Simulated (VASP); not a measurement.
A run of VASP 6.6.1 is set up as follows.

Contents of INCAR:

```
SYSTEM = B
PREC = Accurate
ENCUT = 500
EDIFF = 1E-6
ISMEAR = -1
SIGMA = 0.1
LREAL = .FALSE.
LASPH = .TRUE.
NELM = 120
ALGO = Normal
ISIF = 2
LWAVE = .FALSE.
LCHARG = .FALSE.
GGA = RE
NBANDS = 12
GGA_COMPAT = .FALSE.
```

Contents of KPOINTS:

```
Automatic mesh
0
G
  17 17 15
  0 0 0
```

The input POSCAR:

```
B
1.0
    2.8751497301      0.0000000000      0.0000000000
   -1.4375748651      2.4899527060      0.0000000000
    0.0000000000      0.0000000000      2.8393400128
B
3
Direct
    0.0000000000      1.0000000000      0.0000000000
    0.3333333333      0.6666666667      0.5000000000
    0.6666666667      0.3333333333      0.5000000000
```

Potentials or basis: VASP PAW PBE potentials, release 64 (B).

Run with:

```console
$ cat potpaw_PBE.64/B/POTCAR > POTCAR
$ mpirun -np 1 vasp_std > vasp.out
```

**Question.** What does it give for the band gap on the k mesh?

**Answer.** Zero (an odd number of electrons rules out a gap without spin polarisation).

**Question.** Estimate the pressure.

**Answer.** -0.1 GPa.

Caveat: the PAW data sets were made with another functional, which shifts forces and pressure a little; an odd number of electrons without spin polarisation forces a metal; a magnetic or distorted state may lie lower.

Timing: the revPBE single point behind this (3 atoms in its input) took 29 s of wall time on one MPI rank of Intel Xeon 8481C. The host was shared, so the time is rough.
